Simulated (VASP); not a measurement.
# PtS2 in VASP: notebook, part 2 of 2

VASP 6.6.1.

### Step 3. Single point, PBE (strain +4.0%)

The input, INCAR:

```
PREC     = Accurate       # precision mode
ENCUT    = 520            # plane-wave cutoff, eV
EDIFF    = 1E-7           # SCF threshold, eV
ISMEAR   = -1             # smearing method
SIGMA    = 0.02           # smearing width, eV
LREAL    = False          # projectors in reciprocal space
LASPH    = True           # aspherical terms in the spheres
NELM     = 60             # most SCF steps
ALGO     = Normal         # electronic algorithm
ISIF     = 2              # what is computed and relaxed
LWAVE    = False          # write WAVECAR
LCHARG   = True           # write CHGCAR
LDIPOL   = True         
IDIPOL   = 3            
DIPOL    = 0.5 0.5 0.303
GGA      = PE             # functional
LELF     = True           # ELF
LVHAR    = True         
LVACPOTAV= True         
NBANDS   = 18             # bands
```

The input, KPOINTS:

```
Automatic mesh
0
Gamma
  12 12 1
```

The input, POSCAR:

```
PtS2
1.0
    3.6795233557      0.0000000000      0.0000000000
   -1.8397616779      3.1865606999      0.0000000000
    0.0000000000      0.0000000000     29.6849614792
Pt S
1 2
Direct
    0.0000000000      0.0000000000      0.3031838194
    0.3333333333      0.6666666667      0.3424435109
    0.6666666667      0.3333333333      0.2639241279
```

Potentials or basis: VASP PAW PBE potentials, release 64 (Pt, S).

Command:

```bash
cat potpaw_PBE.64/Pt/POTCAR potpaw_PBE.64/S/POTCAR > POTCAR
mpirun -np 1 vasp_std > vasp.out
```

OUTCAR:

```text
PREC = Accurate
   ENCUT = 520
   EDIFF = 1E-7
   ISMEAR = -1
   LREAL = False
   LASPH = True
   NELM = 60
   ISIF = 2
   GGA = PE

 ion  position               nearest neighbor table
   1  0.000  0.000  0.303-   2 2.42   3 2.42   3 2.42   2 2.42   3 2.42   2 2.42
   2  0.333  0.667  0.342-   1 2.42   1 2.42   1 2.42
   3  0.667  0.333  0.264-   1 2.42   1 2.42   1 2.42

  LATTYP: Found a hexagonal cell.
 ALAT       =     3.6795233557
 C/A-ratio  =     8.0676105597

  Lattice vectors:

 A1 = (   3.6795233557,   0.0000000000,   0.0000000000)
 A2 = (  -1.8397616779,   3.1865606999,   0.0000000000)
 A3 = (   0.0000000000,   0.0000000000,  29.6849614792)

Analysis of symmetry for initial positions (statically):
=====================================================================
 Subroutine PRICEL returns:
 Original cell was already a primitive cell.

 Routine SETGRP: Setting up the symmetry group for a
 hexagonal supercell.

 Subroutine GETGRP returns: Found 12 space group operations
 (whereof  6 operations were pure point group operations)
 out of a pool of 24 trial point group operations.

[... 167 lines left out ...]
 cond. band min:      -2.7974639879   @ k =   0.2500  -0.0000   0.0000
 fundamental gap:      1.5566260958
 Fermi energy:        -3.9164990975

 k-point     1 :       0.0000    0.0000    0.0000
  band No.  band energies     occupation
      1     -18.2784      2.00000
      2     -15.9635      2.00000
      3      -9.9682      2.00000
      4      -9.9682      2.00000
      5      -9.2432      2.00000
      6      -7.1889      2.00000
[... 376 lines left out ...]
      5      -9.3512      2.00000
      6      -7.7483      2.00000
[... 10 lines left out ...]
     17       4.6289      0.00000
     18       4.7267      0.00000

------------------------ aborting loop because EDIFF is reached ----------------------------------------

 vacuum level on the upper side and lower side of the slab       (xc-potential included)        -0.083        -0.082

  FORCE on cell =-STRESS in cart. coord.  units (eV):
  Direction    XX          YY          ZZ          XY          YZ          ZX
  --------------------------------------------------------------------------------------
  -------------------------------------------------------------------------------------
  Total       -2.1886365     -2.1886365      0.0568750      0.0000000      0.0000000     -0.0000000
  in kB      -10.0747431    -10.0747431      0.2618072      0.0000000      0.0000000     -0.0000000
  external PRESSURE =      -6.6292263 kB  Pullay stress =       0.0000000 kB

 VOLUME and BASIS-vectors are now :
 -----------------------------------------------------------------------------
  energy-cutoff  :      520.00
  volume of cell :      348.06
      direct lattice vectors                 reciprocal lattice vectors
     3.679523356  0.000000000  0.000000000     0.271774331  0.156908983  0.000000000
    -1.839761678  3.186560700  0.000000000     0.000000000  0.313817967  0.000000000
     0.000000000  0.000000000 29.684961479     0.000000000  0.000000000  0.033687091

 POSITION                                       TOTAL-FORCE (eV/Angst)
 -----------------------------------------------------------------------------------
      0.00000      0.00000      9.00000         0.000000      0.000000     -0.000000
     -0.00000      2.12437     10.16542        -0.000000     -0.000000      0.036450
      1.83976      1.06219      7.83458         0.000000      0.000000     -0.036450
 -----------------------------------------------------------------------------------
    total drift:                               -0.000000     -0.000000     -0.000024

  FREE ENERGIE OF THE ION-ELECTRON SYSTEM (eV)
  ---------------------------------------------------
  free  energy   TOTEN  =       -15.3914979533 eV

  energy  without entropy=      -15.3914979533  energy(sigma->0) =      -15.39149795

 vacuum level on the upper side and lower side of the slab         1.928         1.928
```

Wall time 1.9 min (1 thread of AMD EPYC 9R45 (Zen 5), shared host); peak memory 0.45 GiB.

Results:

* Free energy: -15.3915 eV
* Largest force: 0.036 eV/Å
* Band gap on the k mesh: 1.56 eV, indirect (least direct gap 1.64 eV)
* Ionisation potential of the upper face: 6.28 eV

Forces in eV/Å, atoms in the order of the input:
```
Pt   0.000  0.000  0.000
S    0.000  0.000  0.036
S    0.000  0.000 -0.036
```

Caveat: the cell differs from its parent crystal (strain +4.0%); spin-orbit coupling is left out, which moves the levels of the heavy elements.
